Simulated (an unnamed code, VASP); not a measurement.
# Nb: VASP beside the unnamed code

INCAR

```
PREC = Accurate
ENCUT = 520
EDIFF = 1E-6
ISMEAR = 1
SIGMA = 0.6
LREAL = F
LASPH = T
NELM = 100
ALGO = Normal
ISIF = 2
LWAVE = F
LCHARG = F
GGA = CA
NBANDS = 12
```

Contents of KPOINTS:

```
regular mesh
0
Gamma
  14 14 14
```

File POSCAR:

```
Nb
1.0
   -1.6231103068      1.6231103068      1.6231103068
    1.6231103068     -1.6231103068      1.6231103068
    1.6231103068      1.6231103068     -1.6231103068
Nb
1
Direct
    0.0000000000      0.0000000000      0.0000000000
```

Input for the unnamed code:

```yaml
crystal:
  lattice:
    - [-1.6231103068, 1.6231103068, 1.6231103068]
    - [1.6231103068, -1.6231103068, 1.6231103068]
    - [1.6231103068, 1.6231103068, -1.6231103068]
  atoms:
    - { symbol: Nb, position: [0.0, 0.0, 0.0] }
hamiltonian:
  xc: lda
  pseudopotentials:
    kind: paw
    paw:
      Nb: "pseudopotentials/Nb.paw"
basis:
  ecutwfc: 420
  fft_grid_basis: typed
kpoints:
  mp_grid: { grid: [14, 14, 14], shift: [0, 0, 0] }
magnetization:
  spin_polarized: false
scf:
  occupations: { method: cold, width: 0.6 }
  lower_state_search: "off"
output:
  stress: true
```

Alike in both runs: task single point; functional LDA; k mesh 14 × 14 × 14; no spin polarisation.

|  | VASP | unnamed code |
| --- | --- | --- |
| version | VASP 6.6.1 | unnamed code |
| potentials or method | VASP PAW LDA potentials, release 64 (Nb_sv), cutoff 520 eV | plane waves (420 eV) with PAW, scalar-relativistic |
| occupations | methfessel-paxton of order 1, width 0.6 eV | cold, width 0.6 eV |
| valence electrons in the cell | 13 | 13 |

|  | VASP | unnamed code | unnamed code less VASP |
| --- | --- | --- | --- |
| pressure (GPa) | 0.2 | 0.0 | -0.23 |

LDA's correlation is that of Perdew and Zunger in VASP and of Perdew and Wang (1992) in the unnamed code.

Time and hardware:

- unnamed code: 0.53 s of wall time on 2 threads of an Arm Neoverse V2, started by `dft run input.yaml --threads 2 --pin off --max-ram 5120MiB --backend cpu --events-out ev --progress --plain --runs-dir out`.

Each run was timed once on a host shared with other jobs, which can slow it. A time includes anything else that the run computed. The unnamed code was a development build. These times show the scale of the cost.
